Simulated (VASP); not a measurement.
# NbH (Pm-3m) in VASP: single point with PBE

Aim: the single point of NbH with PBE.

All numbers are computed with VASP 6.6.1; they aren't measurements. Logs are shortened: lines on timing, memory, paths and dates and some standing lists are left out, and cuts for length are marked.

### Step 1. The cell of the first run

The structure is cubic, space group Pm-3m (No. 221). Conventional cell: a = 2.764 Å, b = 2.764 Å, c = 2.764 Å, α = 90.00°, β = 90.00°, γ = 90.00°. Nb (site symmetry m-3m) has 8 H at 2.39 Å and 6 Nb at 2.76 Å within 3.2 Å. H (site symmetry m-3m) has 8 Nb at 2.39 Å and 6 H at 2.76 Å within 3.2 Å.

### Step 2. Single point, PBE

Contents of INCAR:

```
SYSTEM = NbH
ALGO     = Normal         ! electronic algorithm
EDIFF    = 1E-7           ! SCF threshold, eV
ENCUT    = 520            ! plane-wave cutoff, eV
GGA      = PE             ! functional
ISIF     = 2              ! what is computed and relaxed
ISMEAR   = 0              ! smearing method
LASPH    = .TRUE.         ! aspherical terms in the spheres
LCHARG   = .FALSE.        ! write CHGCAR
LREAL    = .FALSE.        ! projectors in reciprocal space
LWAVE    = .FALSE.        ! write WAVECAR
NBANDS   = 14             ! bands
NELM     = 100            ! most SCF steps
PREC     = Accurate       ! precision mode
SIGMA    = 0.1            ! smearing width, eV
```

Contents of KPOINTS:

```
k-points
0
G
  20 20 20
  0 0 0
```

Contents of POSCAR:

```
NbH
1.0
    2.7643964463      0.0000000000      0.0000000000
    0.0000000000      2.7643964463      0.0000000000
    0.0000000000      0.0000000000      2.7643964463
Nb H
1 1
Direct
    0.0000000000      0.0000000000      0.0000000000
    0.5000000000      0.5000000000      0.5000000000
```

Potentials or basis: VASP PAW PBE potentials, release 64 (Nb_sv, H).

Command:

```sh
$ cat potpaw_PBE.64/Nb_sv/POTCAR potpaw_PBE.64/H/POTCAR > POTCAR
$ mpirun -np 1 vasp_std > vasp.out
```

OUTCAR:

```text
SYSTEM = NbH
   EDIFF = 1E-7
   ENCUT = 520
   GGA = PE
   ISIF = 2
   ISMEAR = 0
   LASPH = .TRUE.
   LREAL = .FALSE.
   NELM = 100
   PREC = Accurate

 ion  position               nearest neighbor table
   1  0.000  0.000  0.000-
   2  0.500  0.500  0.500-

  LATTYP: Found a simple cubic cell.
 ALAT       =     2.7643964463

  Lattice vectors:

 A1 = (   2.7643964463,   0.0000000000,   0.0000000000)
 A2 = (   0.0000000000,   2.7643964463,   0.0000000000)
 A3 = (   0.0000000000,   0.0000000000,   2.7643964463)

Analysis of symmetry for initial positions (statically):
=====================================================================
 Subroutine PRICEL returns:
 Original cell was already a primitive cell.

 Routine SETGRP: Setting up the symmetry group for a
 simple cubic supercell.

 Subroutine GETGRP returns: Found 48 space group operations
 (whereof 48 operations were pure point group operations)
 out of a pool of 48 trial point group operations.

The static configuration has the point symmetry O_h .

Analysis of symmetry for dynamics (positions and initial velocities):
=====================================================================
 Subroutine PRICEL returns:
 Original cell was already a primitive cell.

 Routine SETGRP: Setting up the symmetry group for a
 simple cubic supercell.

 Subroutine GETGRP returns: Found 48 space group operations
 (whereof 48 operations were pure point group operations)
 out of a pool of 48 trial point group operations.

The dynamic configuration has the point symmetry O_h .

 Subroutine INISYM returns: Found 48 space group operations
 (whereof 48 operations are pure point group operations),
 and found     1 'primitive' translations

----------------------------------------------------------------------------------------

                                     Primitive cell

  volume of cell :      21.1252

  direct lattice vectors                    reciprocal lattice vectors
     2.764396446  0.000000000  0.000000000     0.361742615  0.000000000  0.000000000
     0.000000000  2.764396446  0.000000000     0.000000000  0.361742615  0.000000000
     0.000000000  0.000000000  2.764396446     0.000000000  0.000000000  0.361742615

  length of vectors
     2.764396446  2.764396446  2.764396446     0.361742615  0.361742615  0.361742615

  position of ions in fractional coordinates (direct lattice)
     0.000000000  0.000000000  0.000000000
     0.500000000  0.500000000  0.500000000

  ion indices of the primitive-cell ions
   primitive index   ion index
                 1           1
                 2           2

----------------------------------------------------------------------------------------

 KPOINTS: k-points

Automatic generation of k-mesh.
 Grid dimensions read from file:
 generate k-points for:   20   20   20

 Generating k-lattice:

  Cartesian coordinates                     Fractional coordinates (reciprocal lattice)
     0.018087131  0.000000000  0.000000000     0.050000000  0.000000000  0.000000000
     0.000000000  0.018087131  0.000000000     0.000000000  0.050000000  0.000000000
     0.000000000  0.000000000  0.018087131     0.000000000  0.000000000  0.050000000

  Length of vectors
     0.018087131  0.018087131  0.018087131

  Shift w.r.t. Gamma in fractional coordinates (k-lattice)
     0.000000000  0.000000000  0.000000000

 Subroutine IBZKPT returns following result:
 ===========================================

 Found    286 irreducible k-points:

 Following reciprocal coordinates:
            Coordinates               Weight
  0.000000  0.000000  0.000000      1.000000
  0.050000  0.000000  0.000000      6.000000
  0.100000  0.000000  0.000000      6.000000
  0.150000  0.000000  0.000000      6.000000
  0.200000  0.000000  0.000000      6.000000
  0.250000  0.000000  0.000000      6.000000
[... 16 lines left out ...]
  0.150000  0.100000  0.000000     24.000000
  0.200000  0.100000  0.000000     24.000000
 [... further k-points ...]
   k-points           NKPTS =    286   k-points in BZ     NKDIM =    286   number of bands    NBANDS=     14
   number of dos      NEDOS =    301   number of ions     NIONS =      2
   total plane-waves  NPLWV =  13824
   dimension x,y,z NGX =    24 NGY =   24 NGZ =   24
   dimension x,y,z NGXF=    48 NGYF=   48 NGZF=   48
   ions per type =               1   1
   NGX,Y,Z   is equivalent  to a cutoff of  14.43, 14.43, 14.43 a.u.
   NGXF,Y,Z  is equivalent  to a cutoff of  28.87, 28.87, 28.87 a.u.
 SYSTEM =  NbH
   PREC   = accura    normal or accurate (medium, high low for compatibility)
   ISTART =      0    job   : 0-new  1-cont  2-samecut
   ICHARG =      2    charge: 1-file 2-atom 10-const
   ISPIN  =      1    spin polarized calculation?
   LNONCOLLINEAR =      F non collinear calculations
   LSORBIT =      F    spin-orbit coupling
   LASPH  =      T    aspherical Exc in radial PAW
   ENCUT  =  520.0 eV  38.22 Ry    6.18 a.u.   5.14  5.14  5.14*2*pi/ulx,y,z
   NELM   =    100;   NELMIN=  2; NELMDL= -5     # of ELM steps
   EDIFF  = 0.1E-06   stopping-criterion for ELM
   LREAL  =      F    real-space projection
   EDIFFG = 0.1E-05   stopping-criterion for IOM
   NSW    =      0    number of steps for IOM
   IBRION =     -1    ionic relax: 0-MD 1-quasi-New 2-CG
   NFREE  =      0    steps in history (QN), initial steepest desc. (CG)
   ISIF   =      2    stress and relaxation
   ISYM   =      2    0-nonsym 1-usesym 2-fastsym
   POTIM  = 0.5000    time-step for ionic-motion
   TEBEG  =    0.0;   TEEND  =   0.0 temperature during run
   PSTRESS=    0.0 pullay stress
   NELECT =      14.0000    total number of electrons
   NUPDOWN=      -1.0000    fix difference up-down
   EMIN   =  10.00;   EMAX   =-10.00  energy-range for DOS
   EFERMI =   0.00;   METHOD = LEGACY
   ISMEAR =     0;   SIGMA  =   0.10  broadening in eV -4-tet -1-fermi 0-gaus
   EFERMI_NEDOS =   21; number of points for ismear=-14 and -15
   IALGO  =     38    algorithm
   IMIX   =      4    mixing-type and parameters
     AMIX     =   0.40;   BMIX     =  1.00
     AMIX_MAG =   1.60;   BMIX_MAG =  1.00
  volume/ion in A,a.u.               =      10.56        71.28
  Fermi-wavevector in a.u.,A,eV,Ry     =   1.427306  2.697218 27.717833  2.037203
  Thomas-Fermi vector in A             =   2.547490
   LORBIT       =      0    0 simple, 1 ext, 2 COOP (PROOUT), +10 PAW based schemes
   GGA     = PE    functional components
   LHFCALC =     F    Hartree Fock is set to
   AEXX    =    0.0000 exact exchange contribution
   IVDW    =     0    specifies the selected vdW correction
   LEPSILON=     F    determine dielectric tensor
   LRPA    =     F    only Hartree local field effects (RPA)
 non-spin polarized calculation
 Gauss-broadening in eV      SIGMA  =   0.10
  energy-cutoff  :      520.00
  volume of cell :       21.13
 maximum number of plane-waves:       587
 NGX is ok and might be reduce to    24
   NGX = 11   NGY = 11   NGZ = 11

 number of electron      14.0000000 magnetization

 Free energy of the ion-electron system (eV)
  ---------------------------------------------------
  ext. energy  EPLUGINS =         0.00000000
  ---------------------------------------------------
  free energy    TOTEN  =       -12.69061112 eV

  energy without entropy =      -12.68553786  energy(sigma->0) =      -12.68807449

 E-fermi :  10.8700     XC(G=0): -12.2032

 val. band max:       10.8680491716   @ k =   0.3500   0.2500   0.1500
 cond. band min:      10.8712386568   @ k =   0.3000   0.3000   0.1000
 fundamental gap:      0.0031894851
 Fermi energy:        10.8699746494

 k-point     1 :       0.0000    0.0000    0.0000
  band No.  band energies     occupation
      1     -44.3951      2.00000
      2     -19.8088      2.00000
      3     -19.8088      2.00000
      4     -19.8088      2.00000
      5       1.3041      2.00000
      6       7.4623      2.00000
      7       7.4623      2.00000
      8      14.9257      0.00000
      9      14.9257      0.00000
     10      14.9257      0.00000
     11      19.7622      0.00000
     12      22.5397      0.00000
     13      22.5397      0.00000
     14      22.5397      0.00000

 k-point     2 :       0.0500    0.0000    0.0000
  band No.  band energies     occupation
      1     -44.3912      2.00000
      2     -19.8432      2.00000
      3     -19.8059      2.00000
      4     -19.8059      2.00000
      5       1.3663      2.00000
      6       7.4819      2.00000
      7       7.5314      2.00000
      8      14.8012      0.00000
      9      14.8012      0.00000
     10      14.9337      0.00000
     11      19.3703      0.00000
     12      22.7033      0.00000
     13      22.7033      0.00000
     14      22.8537      0.00000

 k-point     3 :       0.1000    0.0000    0.0000
  band No.  band energies     occupation
      1     -44.3801      2.00000
      2     -19.9422      2.00000
      3     -19.7974      2.00000
      4     -19.7974      2.00000
      5       1.5487      2.00000
      6       7.5394      2.00000
      7       7.7269      2.00000
      8      14.4651      0.00000
      9      14.4651      0.00000
     10      14.9572      0.00000
     11      18.5467      0.00000
     12      23.1554      0.00000
     13      23.1555      0.00000
     14      23.4550      0.00000

 k-point     4 :       0.1500    0.0000    0.0000
  band No.  band energies     occupation
      1     -44.3627      2.00000
      2     -20.0939      2.00000
      3     -19.7842      2.00000
      4     -19.7842      2.00000
      5       1.8403      2.00000
      6       7.6309      2.00000
      7       8.0106      2.00000
      8      13.9994      0.00000
      9      13.9994      0.00000
     10      14.9940      0.00000
     11      17.6720      0.00000
     12      23.8113      0.00000
     13      23.8113      0.00000
     14      24.0100      0.00000

 k-point     5 :       0.2000    0.0000    0.0000
  band No.  band energies     occupation
      1     -44.3407      2.00000
      2     -20.2810      2.00000
      3     -19.7675      2.00000
      4     -19.7675      2.00000
      5       2.2270      2.00000
      6       7.7498      2.00000
      7       8.3082      2.00000
      8      13.4847      0.00000
      9      13.4847      0.00000
     10      15.0410      0.00000
     11      16.9432      0.00000
[... 276 lines left out ...]
 k-point    22 :       0.1000    0.1000    0.0000
  band No.  band energies     occupation
      1     -44.3652      2.00000
      2     -19.9389      2.00000
      3     -19.9209      2.00000
      4     -19.7861      2.00000
      5       1.7820      2.00000
      6       7.7033      2.00000
      7       7.9145      2.00000
      8      13.9265      0.00000
      9      14.3832      0.00000
     10      14.6364      0.00000
     11      18.3041      0.00000
     12      22.0147      0.00000
     13      23.7560      0.00000
     14      25.1746      0.00000

 k-point    23 :       0.1500    0.1000    0.0000
  band No.  band energies     occupation
      1     -44.3479      2.00000
      2     -20.0815      2.00000
      3     -19.9147      2.00000
      4     -19.7730      2.00000
      5       2.0591      2.00000
      6       7.8142      2.00000
      7       8.1907      2.00000
      8      13.4223      0.00000
      9      14.0066      0.00000
     10      14.6070      0.00000
     11      17.8469      0.00000
     12      21.9629      0.00000
     13      24.3999      0.00000
     14      25.9358      0.00000

 k-point    24 :       0.2000    0.1000    0.0000
  band No.  band energies     occupation
      1     -44.3259      2.00000
      2     -20.2670      2.00000
      3     -19.8970      2.00000
      4     -19.7563      2.00000
      5       2.4238      2.00000
      6       7.9349      2.00000
      7       8.4996      2.00000
      8      12.9198      0.00000
      9      13.5181      0.00000
     10      14.6503      0.00000
     11      17.2903      0.00000
     12      22.1791      0.00000
     13      25.1649      0.00000
     14      26.1764      0.00000

 [... further k-points ...]

------------------------ aborting loop because EDIFF is reached ----------------------------------------

  FORCE on cell =-STRESS in cart. coord.  units (eV):
  Direction    XX          YY          ZZ          XY          YZ          ZX
  --------------------------------------------------------------------------------------
  -------------------------------------------------------------------------------------
  Total       -0.0425656     -0.0425656     -0.0425656     -0.0000000      0.0000000      0.0000000
  in kB       -3.2282563     -3.2282563     -3.2282563     -0.0000000      0.0000000      0.0000000
  external PRESSURE =      -3.2282563 kB  Pullay stress =       0.0000000 kB

 VOLUME and BASIS-vectors are now :
 -----------------------------------------------------------------------------
  energy-cutoff  :      520.00
  volume of cell :       21.13
      direct lattice vectors                 reciprocal lattice vectors
     2.764396446  0.000000000  0.000000000     0.361742615  0.000000000  0.000000000
     0.000000000  2.764396446  0.000000000     0.000000000  0.361742615  0.000000000
     0.000000000  0.000000000  2.764396446     0.000000000  0.000000000  0.361742615

 POSITION                                       TOTAL-FORCE (eV/Angst)
 -----------------------------------------------------------------------------------
      0.00000      0.00000      0.00000         0.000000      0.000000      0.000000
      1.38220      1.38220      1.38220         0.000000      0.000000      0.000000
 -----------------------------------------------------------------------------------
    total drift:                                0.000000      0.000000      0.000000

  FREE ENERGIE OF THE ION-ELECTRON SYSTEM (eV)
  ---------------------------------------------------
  free  energy   TOTEN  =       -12.6906111227 eV

  energy  without entropy=      -12.6855378648  energy(sigma->0) =      -12.68807449
```

It took 54 s on 1 thread of AMD EPYC 9R45 (Zen 5), shared host; peak memory 0.17 GiB.

Results:

```
Free energy            : -12.6906 eV
Pressure               : -0.3 GPa
Band gap on the k mesh : zero (band 7 reaches 12.52 eV, above the bottom of band 8 at 8.01 eV)
```
